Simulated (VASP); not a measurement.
# CdS (F-43m) in VASP: single point with PBE

Aim: the single point of CdS with PBE.

All numbers are computed with VASP 6.6.1; they aren't measurements. Logs are shortened: lines on timing, memory, paths and dates and some standing lists are left out, and cuts for length are marked.

## (1) The cell of the first run

Symmetry: F-43m, No. 216, cubic system. Conventional cell: a = 5.927 Å, b = 5.927 Å, c = 5.927 Å, α = 90.00°, β = 90.00°, γ = 90.00°. Within 3.4 Å of Cd (site symmetry -43m) lie 4 S at 2.57 Å. S (site symmetry -43m) has 4 Cd at 2.57 Å within 3.4 Å.

## (2) Single point, PBE

The input, INCAR:

```
SYSTEM = CdS
ALGO = Normal
EDIFF = 1E-6
ENCUT = 500
GGA = PE
GGA_COMPAT = .False.
ISIF = 2
ISMEAR = 0
LASPH = .True.
LCHARG = .False.
LREAL = .False.
LWAVE = .False.
NBANDS = 16
NELM = 120
PREC = Accurate
SIGMA = 0.02
```

The input, KPOINTS:

```
k-points
0
Gamma
  8 8 8
  0 0 0
```

The input, POSCAR:

```
CdS
1.0
    0.0000000000      2.9634773802      2.9634773802
    2.9634773802      0.0000000000      2.9634773802
    2.9634773802      2.9634773802      0.0000000000
Cd S
1 1
Direct
    0.0000000000      0.0000000000      0.0000000000
    0.2500000000      0.2500000000      0.2500000000
```

Potentials or basis: VASP PAW PBE potentials, release 64 (Cd, S).

On the command line:

```sh
> cat potpaw_PBE.64/Cd/POTCAR potpaw_PBE.64/S/POTCAR > POTCAR
> mpirun -np 1 vasp_std > vasp.out
```

OUTCAR:

```text
SYSTEM = CdS
   EDIFF = 1E-6
   ENCUT = 500
   GGA = PE
   ISIF = 2
   ISMEAR = 0
   LASPH = .True.
   LREAL = .False.
   NELM = 120
   PREC = Accurate

 ion  position               nearest neighbor table
   1  0.000  0.000  0.000-   2 2.57   2 2.57   2 2.57   2 2.57
   2  0.250  0.250  0.250-   1 2.57   1 2.57   1 2.57   1 2.57

  LATTYP: Found a face centered cubic cell.
 ALAT       =     5.9269547604

  Lattice vectors:

 A1 = (   0.0000000000,   2.9634773802,   2.9634773802)
 A2 = (   2.9634773802,   0.0000000000,   2.9634773802)
 A3 = (   2.9634773802,   2.9634773802,   0.0000000000)

Analysis of symmetry for initial positions (statically):
=====================================================================
 Subroutine PRICEL returns:
 Original cell was already a primitive cell.

 Routine SETGRP: Setting up the symmetry group for a
 face centered cubic supercell.

 Subroutine GETGRP returns: Found 24 space group operations
 (whereof 24 operations were pure point group operations)
 out of a pool of 48 trial point group operations.

The static configuration has the point symmetry T_d .

Analysis of symmetry for dynamics (positions and initial velocities):
=====================================================================
 Subroutine PRICEL returns:
 Original cell was already a primitive cell.

 Routine SETGRP: Setting up the symmetry group for a
 face centered cubic supercell.

 Subroutine GETGRP returns: Found 24 space group operations
 (whereof 24 operations were pure point group operations)
 out of a pool of 48 trial point group operations.

The dynamic configuration has the point symmetry T_d .

 Subroutine INISYM returns: Found 24 space group operations
 (whereof 24 operations are pure point group operations),
 and found     1 'primitive' translations

----------------------------------------------------------------------------------------

                                     Primitive cell

  volume of cell :      52.0517

  direct lattice vectors                    reciprocal lattice vectors
     0.000000000  2.963477380  2.963477380    -0.168720707  0.168720707  0.168720707
     2.963477380  0.000000000  2.963477380     0.168720707 -0.168720707  0.168720707
     2.963477380  2.963477380  0.000000000     0.168720707  0.168720707 -0.168720707

  length of vectors
     4.190989903  4.190989903  4.190989903     0.292232838  0.292232838  0.292232838

  position of ions in fractional coordinates (direct lattice)
     0.000000000  0.000000000  0.000000000
     0.250000000  0.250000000  0.250000000

  ion indices of the primitive-cell ions
   primitive index   ion index
                 1           1
                 2           2

----------------------------------------------------------------------------------------

 KPOINTS: k-points

Automatic generation of k-mesh.
 Grid dimensions read from file:
 generate k-points for:    8    8    8

 Generating k-lattice:

  Cartesian coordinates                     Fractional coordinates (reciprocal lattice)
    -0.021090088  0.021090088  0.021090088     0.125000000  0.000000000  0.000000000
     0.021090088 -0.021090088  0.021090088     0.000000000  0.125000000  0.000000000
     0.021090088  0.021090088 -0.021090088     0.000000000  0.000000000  0.125000000

  Length of vectors
     0.036529105  0.036529105  0.036529105

  Shift w.r.t. Gamma in fractional coordinates (k-lattice)
     0.000000000  0.000000000  0.000000000

 Subroutine IBZKPT returns following result:
 ===========================================

 Found     29 irreducible k-points:

 Following reciprocal coordinates:
            Coordinates               Weight
  0.000000  0.000000  0.000000      1.000000
  0.125000  0.000000  0.000000      8.000000
  0.250000  0.000000  0.000000      8.000000
  0.375000  0.000000  0.000000      8.000000
  0.500000  0.000000  0.000000      4.000000
  0.125000  0.125000  0.000000      6.000000
[... 16 lines left out ...]
  0.500000  0.250000  0.125000     48.000000
 -0.375000  0.250000  0.125000     24.000000
 [... further k-points ...]
   k-points           NKPTS =     29   k-points in BZ     NKDIM =     29   number of bands    NBANDS=     16
   number of dos      NEDOS =    301   number of ions     NIONS =      2
   total plane-waves  NPLWV =  32768
   dimension x,y,z NGX =    32 NGY =   32 NGZ =   32
   dimension x,y,z NGXF=    64 NGYF=   64 NGZF=   64
   ions per type =               1   1
   NGX,Y,Z   is equivalent  to a cutoff of  12.69, 12.69, 12.69 a.u.
   NGXF,Y,Z  is equivalent  to a cutoff of  25.39, 25.39, 25.39 a.u.
 SYSTEM =  CdS
   PREC   = accura    normal or accurate (medium, high low for compatibility)
   ISTART =      0    job   : 0-new  1-cont  2-samecut
   ICHARG =      2    charge: 1-file 2-atom 10-const
   ISPIN  =      1    spin polarized calculation?
   LNONCOLLINEAR =      F non collinear calculations
   LSORBIT =      F    spin-orbit coupling
   LASPH  =      T    aspherical Exc in radial PAW
   ENCUT  =  500.0 eV  36.75 Ry    6.06 a.u.   7.64  7.64  7.64*2*pi/ulx,y,z
   NELM   =    120;   NELMIN=  2; NELMDL= -5     # of ELM steps
   EDIFF  = 0.1E-05   stopping-criterion for ELM
   LREAL  =      F    real-space projection
   EDIFFG = 0.1E-04   stopping-criterion for IOM
   NSW    =      0    number of steps for IOM
   IBRION =     -1    ionic relax: 0-MD 1-quasi-New 2-CG
   NFREE  =      0    steps in history (QN), initial steepest desc. (CG)
   ISIF   =      2    stress and relaxation
   ISYM   =      2    0-nonsym 1-usesym 2-fastsym
   POTIM  = 0.5000    time-step for ionic-motion
   TEBEG  =    0.0;   TEEND  =   0.0 temperature during run
   PSTRESS=    0.0 pullay stress
   NELECT =      18.0000    total number of electrons
   NUPDOWN=      -1.0000    fix difference up-down
   EMIN   =  10.00;   EMAX   =-10.00  energy-range for DOS
   EFERMI =   0.00;   METHOD = LEGACY
   ISMEAR =     0;   SIGMA  =   0.02  broadening in eV -4-tet -1-fermi 0-gaus
   EFERMI_NEDOS =   21; number of points for ismear=-14 and -15
   IALGO  =     38    algorithm
   IMIX   =      4    mixing-type and parameters
     AMIX     =   0.40;   BMIX     =  1.00
     AMIX_MAG =   1.60;   BMIX_MAG =  1.00
  volume/ion in A,a.u.               =      26.03       175.63
  Fermi-wavevector in a.u.,A,eV,Ry     =   1.149090  2.171465 17.965240  1.320408
  Thomas-Fermi vector in A             =   2.285762
   LORBIT       =      0    0 simple, 1 ext, 2 COOP (PROOUT), +10 PAW based schemes
   GGA     = PE    functional components
   LHFCALC =     F    Hartree Fock is set to
   AEXX    =    0.0000 exact exchange contribution
   IVDW    =     0    specifies the selected vdW correction
   LEPSILON=     F    determine dielectric tensor
   LRPA    =     F    only Hartree local field effects (RPA)
 non-spin polarized calculation
 Gauss-broadening in eV      SIGMA  =   0.02
  energy-cutoff  :      500.00
  volume of cell :       52.05
 maximum number of plane-waves:      1363
   NGX = 15   NGY = 15   NGZ = 15

 number of electron      18.0000001 magnetization

 Free energy of the ion-electron system (eV)
  ---------------------------------------------------
  ext. energy  EPLUGINS =         0.00000000
  ---------------------------------------------------
  free energy    TOTEN  =        -6.14712734 eV

  energy without entropy =       -6.14712734  energy(sigma->0) =       -6.14712734

 E-fermi :   1.0598     XC(G=0):  -8.9271

 val. band max:        0.9160634320   @ k =   0.0000   0.0000   0.0000
 cond. band min:       1.9591562567   @ k =   0.0000   0.0000   0.0000
 fundamental gap:      1.0430928247
 Fermi energy:         1.0597726384

 k-point     1 :       0.0000    0.0000    0.0000
  band No.  band energies     occupation
      1     -11.1714      2.00000
      2      -6.6516      2.00000
      3      -6.6516      2.00000
      4      -6.6516      2.00000
      5      -6.2346      2.00000
      6      -6.2346      2.00000
[... 8 lines left out ...]
     15      12.3214      0.00000
     16      12.3214      0.00000

 k-point     2 :       0.1250    0.0000    0.0000
  band No.  band energies     occupation
      1     -11.1156      2.00000
      2      -6.6319      2.00000
      3      -6.6319      2.00000
      4      -6.6000      2.00000
      5      -6.2354      2.00000
      6      -6.2354      2.00000
[... 8 lines left out ...]
     15      11.7430      0.00000
     16      12.7110      0.00000

 k-point     3 :       0.2500    0.0000    0.0000
  band No.  band energies     occupation
      1     -10.9803      2.00000
      2      -6.5890      2.00000
      3      -6.5890      2.00000
      4      -6.4207      2.00000
      5      -6.2306      2.00000
      6      -6.2306      2.00000
[... 8 lines left out ...]
     15      11.5104      0.00000
     16      12.1283      0.00000

 k-point     4 :       0.3750    0.0000    0.0000
  band No.  band energies     occupation
      1     -10.8452      2.00000
      2      -6.5560      2.00000
      3      -6.5560      2.00000
      4      -6.2133      2.00000
      5      -6.2133      2.00000
      6      -6.1076      2.00000
[... 8 lines left out ...]
     15      12.3285      0.00000
     16      12.3285      0.00000

 k-point     5 :       0.5000    0.0000    0.0000
  band No.  band energies     occupation
      1     -10.7896      2.00000
      2      -6.5458      2.00000
      3      -6.5458      2.00000
      4      -6.2017      2.00000
      5      -6.2017      2.00000
      6      -5.8953      2.00000
[... 8 lines left out ...]
     15      13.3551      0.00000
     16      13.3551      0.00000

 k-point     6 :       0.1250    0.1250    0.0000
  band No.  band energies     occupation
      1     -11.0971      2.00000
      2      -6.6127      2.00000
      3      -6.6127      2.00000
      4      -6.6080      2.00000
      5      -6.2482      2.00000
      6      -6.2236      2.00000
[... 8 lines left out ...]
     15      12.4276      0.00000
     16      13.2748      0.00000

 k-point     7 :       0.2500    0.1250    0.0000
  band No.  band energies     occupation
      1     -10.9887      2.00000
      2      -6.5850      2.00000
      3      -6.5667      2.00000
      4      -6.4789      2.00000
      5      -6.2499      2.00000
      6      -6.2129      2.00000
[... 8 lines left out ...]
     15      12.3103      0.00000
     16      13.4693      0.00000

 k-point     8 :       0.3750    0.1250    0.0000
  band No.  band energies     occupation
      1     -10.8541      2.00000
      2      -6.5517      2.00000
      3      -6.5283      2.00000
      4      -6.2923      2.00000
      5      -6.2000      2.00000
      6      -6.1460      2.00000
[... 8 lines left out ...]
     15      12.8113      0.00000
     16      12.9483      0.00000

 k-point     9 :       0.5000    0.1250    0.0000
  band No.  band energies     occupation
      1     -10.7730      2.00000
      2      -6.5347      2.00000
      3      -6.5161      2.00000
      4      -6.2360      2.00000
      5      -6.1988      2.00000
      6      -5.8839      2.00000
[... 8 lines left out ...]
     15      13.1676      0.00000
     16      13.3865      0.00000
[... 172 lines left out ...]
 k-point    19 :       0.5000    0.3750    0.0000
  band No.  band energies     occupation
      1     -10.6895      2.00000
      2      -6.4538      2.00000
      3      -6.3742      2.00000
      4      -6.3552      2.00000
      5      -6.1710      2.00000
      6      -5.8417      2.00000
[... 8 lines left out ...]
     15      13.5171      0.00000
     16      14.3862      0.00000

 k-point    20 :      -0.3750    0.3750    0.0000
  band No.  band energies     occupation
      1     -10.6827      2.00000
      2      -6.4737      2.00000
      3      -6.3963      2.00000
      4      -6.3102      2.00000
      5      -6.1954      2.00000
      6      -5.7235      2.00000
[... 8 lines left out ...]
     15      12.8260      0.00000
     16      14.9430      0.00000

 k-point    21 :       0.5000    0.5000    0.0000
  band No.  band energies     occupation
      1     -10.6716      2.00000
      2      -6.4530      2.00000
      3      -6.3478      2.00000
      4      -6.3478      2.00000
      5      -6.1592      2.00000
      6      -5.8344      2.00000
[... 8 lines left out ...]
     15      13.2619      0.00000
     16      14.2899      0.00000

 k-point    22 :       0.3750    0.2500    0.1250
  band No.  band energies     occupation
      1     -10.8810      2.00000
      2      -6.5421      2.00000
      3      -6.5198      2.00000
      4      -6.3642      2.00000
      5      -6.2245      2.00000
      6      -6.1782      2.00000
[... 8 lines left out ...]
     15      12.8207      0.00000
     16      14.6119      0.00000

 k-point    23 :       0.5000    0.2500    0.1250
  band No.  band energies     occupation
      1     -10.7748      2.00000
      2      -6.5110      2.00000
      3      -6.4886      2.00000
      4      -6.2874      2.00000
      5      -6.2048      2.00000
      6      -5.9635      2.00000
[... 8 lines left out ...]
     15      13.5270      0.00000
     16      13.8878      0.00000

 k-point    24 :      -0.3750    0.2500    0.1250
  band No.  band energies     occupation
      1     -10.7314      2.00000
      2      -6.5065      2.00000
      3      -6.4741      2.00000
      4      -6.2551      2.00000
      5      -6.2108      2.00000
      6      -5.7950      2.00000
[... 8 lines left out ...]
     15      13.0857      0.00000
     16      13.9285      0.00000

 [... further k-points ...]

------------------------ aborting loop because EDIFF is reached ----------------------------------------

  FORCE on cell =-STRESS in cart. coord.  units (eV):
  Direction    XX          YY          ZZ          XY          YZ          ZX
  --------------------------------------------------------------------------------------
  -------------------------------------------------------------------------------------
  Total        0.0893762      0.0893762      0.0893762      0.0000000      0.0000000      0.0000000
  in kB        2.7510433      2.7510433      2.7510433      0.0000000      0.0000000      0.0000000
  external PRESSURE =       2.7510433 kB  Pullay stress =       0.0000000 kB

 VOLUME and BASIS-vectors are now :
 -----------------------------------------------------------------------------
  energy-cutoff  :      500.00
  volume of cell :       52.05
      direct lattice vectors                 reciprocal lattice vectors
     0.000000000  2.963477380  2.963477380    -0.168720707  0.168720707  0.168720707
     2.963477380  0.000000000  2.963477380     0.168720707 -0.168720707  0.168720707
     2.963477380  2.963477380  0.000000000     0.168720707  0.168720707 -0.168720707

 POSITION                                       TOTAL-FORCE (eV/Angst)
 -----------------------------------------------------------------------------------
      0.00000      0.00000      0.00000        -0.000000     -0.000000     -0.000000
      1.48174      1.48174      1.48174         0.000000      0.000000      0.000000
 -----------------------------------------------------------------------------------
    total drift:                               -0.000000     -0.000000      0.000000

  FREE ENERGIE OF THE ION-ELECTRON SYSTEM (eV)
  ---------------------------------------------------
  free  energy   TOTEN  =        -6.1471273419 eV

  energy  without entropy=       -6.1471273419  energy(sigma->0) =       -6.14712734
```

Run time: 16 s. Hardware: 1 thread of Intel Xeon (Emerald Rapids), shared host; peak memory 0.18 GiB.

What came out:

```
Free energy            : -6.1471 eV
Pressure               : 0.3 GPa
Band gap on the k mesh : 1.04 eV
```
